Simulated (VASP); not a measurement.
Input of a VASP 6.6.1 run:

File INCAR:

```
SYSTEM = GeCl3
ALGO = Normal ; EDIFF = 1E-7
EDIFFG = -0.01 ; ENCUT = 600
GGA = PE ; IBRION = 2
ISIF = 3 ; ISMEAR = 0
LASPH = .True. ; LCHARG = .False.
LREAL = .False. ; LWAVE = .False.
NELM = 60 ; NSW = 100
PREC = Accurate ; SIGMA = 0.1
```

File KPOINTS:

```
k-points
0
Gamma
  16 16 4
  0 0 0
```

Contents of POSCAR:

```
GeCl3
1.0
    2.8008074628      0.0000000000      0.0000000000
    0.0000000000      2.8008074628      0.0000000000
    0.0000000000      0.0000000000     12.9973993206
Ge Cl
1 3
Direct
    0.0000000000      0.0000000000      0.0000000000
    0.0000000000      0.0000000000      0.1953924734
    0.0000000000      0.0000000000      0.5000000000
    0.0000000000      0.0000000000      0.8046075266
```

Potentials or basis: VASP PAW PBE potentials, release 64 (Ge_d, Cl).

Run with:

```bash
$ cat potpaw_PBE.64/Ge_d/POTCAR potpaw_PBE.64/Cl/POTCAR > POTCAR
$ mpirun -np 1 vasp_std > vasp.out
```

**Question.** What does it give for the relaxed volume?

**Answer.** 26.51 Å³/atom.

**Question.** Estimate the band gap on the k mesh.

**Answer.** Zero (an odd number of electrons rules out a gap without spin polarisation).

**Question.** Predict the relaxed cell.

**Answer.** a = 2.821 Å, b = 2.821 Å, c = 13.324 Å, α = 90.00°, β = 90.00°, γ = 90.00°.

Final structure:
```
Ge Cl
1.0
     2.82124    0.00000    0.00000
     0.00000    2.82124    0.00000
     0.00000    0.00000   13.32371
Ge Cl
1 3
Direct
  0.00000 0.00000 0.00000
  0.00000 0.00000 0.18837
  0.00000 0.00000 0.50000
  0.00000 0.00000 0.81163
```

Caveat: this functional lacks dispersion, which binds layers or chains, so the pressure and a relaxed spacing across them are unreliable; an odd number of electrons without spin polarisation forces a metal; a magnetic or distorted state may lie lower.

Time and hardware: the PBE cell relaxation behind this (4 atoms in its input) needed 35 min of wall time on one MPI rank of Intel Xeon 8259CL. The host was shared, so the time is rough.
